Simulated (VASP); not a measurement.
# Os (Im-3m) in VASP: a series of runs

Os is run at these levels: PBE, HSE06; tasks: single point.

Program: VASP 6.6.1. These are calculated values, not measurements. Logs are shortened: lines on timing, memory, paths and dates and some standing lists are left out, and cuts for length are marked.

## 1. The cell of the first run

It takes space group Im-3m (No. 229, cubic). Conventional cell: a = 3.093 Å, b = 3.093 Å, c = 3.093 Å, α = 90.00°, β = 90.00°, γ = 90.00°. Os (site symmetry m-3m) has 14 Os at 2.68 to 3.09 Å within 3.5 Å.

This isn't the form of Os at room conditions, which is hcp.

## 2. Single point, PBE

File INCAR:

```
PREC = Accurate
ENCUT = 600
EDIFF = 1E-6
ISMEAR = -1
SIGMA = 0.1
LREAL = F
LASPH = T
NELM = 120
ALGO = Normal
ISIF = 2
LWAVE = F
LCHARG = T
GGA = PE
LELF = T
LVHAR = T
NBANDS = 10
GGA_COMPAT = F
```

File KPOINTS:

```
regular mesh
0
Gamma
  7 7 7
```

File POSCAR:

```
Os
1.0
   -1.5463272233      1.5463272233      1.5463272233
    1.5463272233     -1.5463272233      1.5463272233
    1.5463272233      1.5463272233     -1.5463272233
Os
1
Direct
    0.0000000000      0.0000000000      0.0000000000
```

Potentials or basis: VASP PAW PBE potentials, release 64 (Os).

Started as:

```bash
> cat potpaw_PBE.64/Os/POTCAR > POTCAR
> mpirun -np 1 vasp_std > vasp.out
```

OUTCAR:

```text
PREC = Accurate
   ENCUT = 600
   EDIFF = 1E-6
   ISMEAR = -1
   LREAL = F
   LASPH = T
   NELM = 120
   ISIF = 2
   GGA = PE

 ion  position               nearest neighbor table
   1  0.000  0.000  0.000-

  LATTYP: Found a body centered cubic cell.
 ALAT       =     3.0926544466

  Lattice vectors:

 A1 = (  -1.5463272233,   1.5463272233,   1.5463272233)
 A2 = (   1.5463272233,  -1.5463272233,   1.5463272233)
 A3 = (   1.5463272233,   1.5463272233,  -1.5463272233)

Analysis of symmetry for initial positions (statically):
=====================================================================
 Subroutine PRICEL returns:
 Original cell was already a primitive cell.

 Routine SETGRP: Setting up the symmetry group for a
 body centered cubic supercell.

 Subroutine GETGRP returns: Found 48 space group operations
 (whereof 48 operations were pure point group operations)
 out of a pool of 48 trial point group operations.

The static configuration has the point symmetry O_h .

Analysis of symmetry for dynamics (positions and initial velocities):
=====================================================================
 Subroutine PRICEL returns:
 Original cell was already a primitive cell.

 Routine SETGRP: Setting up the symmetry group for a
 body centered cubic supercell.

 Subroutine GETGRP returns: Found 48 space group operations
 (whereof 48 operations were pure point group operations)
 out of a pool of 48 trial point group operations.

The dynamic configuration has the point symmetry O_h .

 Subroutine INISYM returns: Found 48 space group operations
 (whereof 48 operations are pure point group operations),
 and found     1 'primitive' translations

----------------------------------------------------------------------------------------

                                     Primitive cell

  volume of cell :      14.7899

  direct lattice vectors                    reciprocal lattice vectors
    -1.546327223  1.546327223  1.546327223     0.000000000  0.323346826  0.323346826
     1.546327223 -1.546327223  1.546327223     0.323346826  0.000000000  0.323346826
     1.546327223  1.546327223 -1.546327223     0.323346826  0.323346826  0.000000000

  length of vectors
     2.678317316  2.678317316  2.678317316     0.457281467  0.457281467  0.457281467

  position of ions in fractional coordinates (direct lattice)
     0.000000000  0.000000000  0.000000000

  ion indices of the primitive-cell ions
   primitive index   ion index
                 1           1

----------------------------------------------------------------------------------------

 KPOINTS: regular mesh

Automatic generation of k-mesh.
 Grid dimensions read from file:
 generate k-points for:    7    7    7

 Generating k-lattice:

  Cartesian coordinates                     Fractional coordinates (reciprocal lattice)
     0.000000000  0.046192404  0.046192404     0.142857143  0.000000000  0.000000000
     0.046192404  0.000000000  0.046192404     0.000000000  0.142857143  0.000000000
     0.046192404  0.046192404  0.000000000     0.000000000  0.000000000  0.142857143

  Length of vectors
     0.065325924  0.065325924  0.065325924

  Shift w.r.t. Gamma in fractional coordinates (k-lattice)
     0.000000000  0.000000000  0.000000000

 Subroutine IBZKPT returns following result:
 ===========================================

 Found     20 irreducible k-points:

 Following reciprocal coordinates:
            Coordinates               Weight
  0.000000  0.000000  0.000000      1.000000
  0.142857  0.000000  0.000000     12.000000
  0.285714  0.000000  0.000000     12.000000
  0.428571  0.000000  0.000000     12.000000
  0.142857  0.142857  0.000000     24.000000
  0.285714  0.142857  0.000000     48.000000
[... 12 lines left out ...]
 -0.428571 -0.428571  0.285714      8.000000
 -0.428571  0.428571  0.428571      6.000000
   k-points           NKPTS =     20   k-points in BZ     NKDIM =     20   number of bands    NBANDS=     10
   number of dos      NEDOS =    301   number of ions     NIONS =      1
   total plane-waves  NPLWV =  13824
   dimension x,y,z NGX =    24 NGY =   24 NGZ =   24
   dimension x,y,z NGXF=    48 NGYF=   48 NGZF=   48
   ions per type =               1
   NGX,Y,Z   is equivalent  to a cutoff of  14.90, 14.90, 14.90 a.u.
   NGXF,Y,Z  is equivalent  to a cutoff of  29.79, 29.79, 29.79 a.u.
 SYSTEM =  unknown system
   PREC   = accura    normal or accurate (medium, high low for compatibility)
   ISTART =      0    job   : 0-new  1-cont  2-samecut
   ICHARG =      2    charge: 1-file 2-atom 10-const
   ISPIN  =      1    spin polarized calculation?
   LNONCOLLINEAR =      F non collinear calculations
   LSORBIT =      F    spin-orbit coupling
   LASPH  =      T    aspherical Exc in radial PAW
   ENCUT  =  600.0 eV  44.10 Ry    6.64 a.u.   5.35  5.35  5.35*2*pi/ulx,y,z
   NELM   =    120;   NELMIN=  2; NELMDL= -5     # of ELM steps
   EDIFF  = 0.1E-05   stopping-criterion for ELM
   LREAL  =      F    real-space projection
   EDIFFG = 0.1E-04   stopping-criterion for IOM
   NSW    =      0    number of steps for IOM
   IBRION =     -1    ionic relax: 0-MD 1-quasi-New 2-CG
   NFREE  =      0    steps in history (QN), initial steepest desc. (CG)
   ISIF   =      2    stress and relaxation
   ISYM   =      2    0-nonsym 1-usesym 2-fastsym
   POTIM  = 0.5000    time-step for ionic-motion
   TEBEG  =    0.0;   TEEND  =   0.0 temperature during run
   PSTRESS=    0.0 pullay stress
   NELECT =       8.0000    total number of electrons
   NUPDOWN=      -1.0000    fix difference up-down
   EMIN   =  10.00;   EMAX   =-10.00  energy-range for DOS
   EFERMI =   0.00;   METHOD = LEGACY
   ISMEAR =    -1;   SIGMA  =   0.10  broadening in eV -4-tet -1-fermi 0-gaus
   EFERMI_NEDOS =   21; number of points for ismear=-14 and -15
   IALGO  =     38    algorithm
   IMIX   =      4    mixing-type and parameters
     AMIX     =   0.40;   BMIX     =  1.00
     AMIX_MAG =   1.60;   BMIX_MAG =  1.00
  volume/ion in A,a.u.               =      14.79        99.81
  Fermi-wavevector in a.u.,A,eV,Ry     =   1.333880  2.520668 24.207973  1.779236
  Thomas-Fermi vector in A             =   2.462704
   LORBIT       =      0    0 simple, 1 ext, 2 COOP (PROOUT), +10 PAW based schemes
   GGA     = PE    functional components
   LHFCALC =     F    Hartree Fock is set to
   AEXX    =    0.0000 exact exchange contribution
   IVDW    =     0    specifies the selected vdW correction
   LEPSILON=     F    determine dielectric tensor
   LRPA    =     F    only Hartree local field effects (RPA)
 non-spin polarized calculation
  energy-cutoff  :      600.00
  volume of cell :       14.79
 maximum number of plane-waves:       531
 NGX is ok and might be reduce to    24

 number of electron       8.0000001 magnetization

 Free energy of the ion-electron system (eV)
  ---------------------------------------------------
  ext. energy  EPLUGINS =         0.00000000
  ---------------------------------------------------
  free energy    TOTEN  =       -10.40414941 eV

  energy without entropy =      -10.35524425  energy(sigma->0) =      -10.37969683

 E-fermi :   8.8289     XC(G=0): -13.7244

 val. band max:        8.8189240877   @ k =   0.2857   0.2857   0.0000
 cond. band min:       8.8471933467   @ k =   0.0000   0.0000   0.0000
 fundamental gap:      0.0282692590
 Fermi energy:         8.8288838291

 k-point     1 :       0.0000    0.0000    0.0000
  band No.  band energies     occupation
      1      -1.7914      2.00000
      2       5.6754      2.00000
      3       5.6754      2.00000
      4       5.6754      2.00000
      5       8.8472      0.90871
      6       8.8472      0.90870
      7      25.1231      0.00000
      8      25.1231      0.00000
      9      25.1231      0.00000
     10      36.6866      0.00000

 k-point     2 :       0.1429    0.0000    0.0000
  band No.  band energies     occupation
      1      -0.8816      2.00000
      2       5.2343      2.00000
      3       5.5787      2.00000
      4       6.5400      2.00000
      5       8.3663      1.98060
      6       8.8876      0.71461
      7      25.5275      0.00000
      8      26.2859      0.00000
      9      26.6313      0.00000
     10      32.3420      0.00000

 k-point     3 :       0.2857    0.0000    0.0000
  band No.  band energies     occupation
      1       0.9724      2.00000
      2       4.3657      2.00000
      3       5.5652      2.00000
      4       8.3989      1.97322
      5       8.8789      0.75500
      6       9.0928      0.13337
      7      23.5787      0.00000
      8      23.9237      0.00000
      9      30.5377      0.00000
     10      31.4213      0.00000

 k-point     4 :       0.4286    0.0000    0.0000
  band No.  band energies     occupation
      1       1.4248      2.00000
      2       3.7597      2.00000
      3       7.7772      1.99995
      4       8.8772      0.76309
      5       9.3967      0.00681
      6      11.5346      0.00000
      7      18.6075      0.00000
      8      21.6877      0.00000
      9      26.5396      0.00000
     10      33.5917      0.00000

 k-point     5 :       0.1429    0.1429    0.0000
  band No.  band energies     occupation
      1       0.6472      2.00000
      2       4.8509      2.00000
      3       4.9052      2.00000
      4       7.9780      1.99960
      5       8.3950      1.97423
      6       9.2172      0.04035
      7      24.9988      0.00000
      8      25.8328      0.00000
      9      27.8560      0.00000
     10      29.8871      0.00000

 k-point     6 :       0.2857    0.1429    0.0000
  band No.  band energies     occupation
      1       2.0268      2.00000
      2       4.1134      2.00000
      3       5.4861      2.00000
      4       8.3729      1.97929
      5       9.4820      0.00291
      6      11.5146      0.00000
      7      20.4267      0.00000
      8      23.3120      0.00000
      9      26.3323      0.00000
     10      30.8775      0.00000
[... 131 lines left out ...]
 k-point    17 :      -0.2857    0.2857    0.2857
  band No.  band energies     occupation
      1       3.0210      2.00000
      2       3.9362      2.00000
      3       6.9915      2.00000
      4       6.9915      2.00000
      5       8.6726      1.65342
      6      10.4536      0.00000
      7      23.8647      0.00000
      8      25.5523      0.00000
      9      25.5523      0.00000
     10      28.8631      0.00000

 k-point    18 :      -0.4286    0.4286    0.2857
  band No.  band energies     occupation
      1       2.8281      2.00000
      2       3.3106      2.00000
      3       7.1510      2.00000
      4       7.6899      1.99998
      5      10.9724      0.00000
      6      13.3554      0.00000
      7      19.3181      0.00000
      8      21.9065      0.00000
      9      26.5503      0.00000
     10      29.7247      0.00000

 k-point    19 :      -0.4286   -0.4286    0.2857
  band No.  band energies     occupation
      1       2.6821      2.00000
      2       2.6821      2.00000
      3       7.1189      2.00000
      4      10.3002      0.00000
      5      10.3002      0.00000
      6      16.9995      0.00000
      7      17.7681      0.00000
      8      17.7681      0.00000
      9      28.9741      0.00000
     10      29.9326      0.00000

 k-point    20 :      -0.4286    0.4286    0.4286
  band No.  band energies     occupation
      1       2.0618      2.00000
      2       2.1658      2.00000
      3      10.1302      0.00000
      4      10.1302      0.00000
      5      10.8737      0.00000
      6      14.9616      0.00000
      7      18.3660      0.00000
      8      18.3660      0.00000
      9      25.3934      0.00000
     10      30.5516      0.00000

------------------------ aborting loop because EDIFF is reached ----------------------------------------

  FORCE on cell =-STRESS in cart. coord.  units (eV):
  Direction    XX          YY          ZZ          XY          YZ          ZX
  --------------------------------------------------------------------------------------
  -------------------------------------------------------------------------------------
  Total       -0.0112151     -0.0112151     -0.0112151      0.0000000      0.0000000      0.0000000
  in kB       -1.2149261     -1.2149261     -1.2149261      0.0000000      0.0000000      0.0000000
  external PRESSURE =      -1.2149261 kB  Pullay stress =       0.0000000 kB

 VOLUME and BASIS-vectors are now :
 -----------------------------------------------------------------------------
  energy-cutoff  :      600.00
  volume of cell :       14.79
      direct lattice vectors                 reciprocal lattice vectors
    -1.546327223  1.546327223  1.546327223     0.000000000  0.323346826  0.323346826
     1.546327223 -1.546327223  1.546327223     0.323346826  0.000000000  0.323346826
     1.546327223  1.546327223 -1.546327223     0.323346826  0.323346826  0.000000000

 POSITION                                       TOTAL-FORCE (eV/Angst)
 -----------------------------------------------------------------------------------
      0.00000      0.00000      0.00000        -0.000000      0.000000      0.000000
 -----------------------------------------------------------------------------------
    total drift:                                0.000000      0.000000      0.000000

  FREE ENERGIE OF THE ION-ELECTRON SYSTEM (eV)
  ---------------------------------------------------
  free  energy   TOTEN  =       -10.4041494073 eV

  energy  without entropy=      -10.3552442488  energy(sigma->0) =      -10.37969683
```

Wall time 5.2 s (1 thread of Intel Xeon (Emerald Rapids), shared host); peak memory 0.14 GiB.

What came out:

```
Free energy            : -10.4041 eV
Pressure               : -0.1 GPa
Band gap on the k mesh : zero (bands 4 and 5 overlap by 3.31 eV)
```

Caveat: the k points lie up to 0.41 Å⁻¹ apart, too coarse for converged energies and pressures of a metal; spin-orbit coupling is left out, which moves the levels of the heavy elements.

(Continued in part 2 of 2.)

The gap in the log of VASP goes by the Fermi energy; the results here count the filled bands.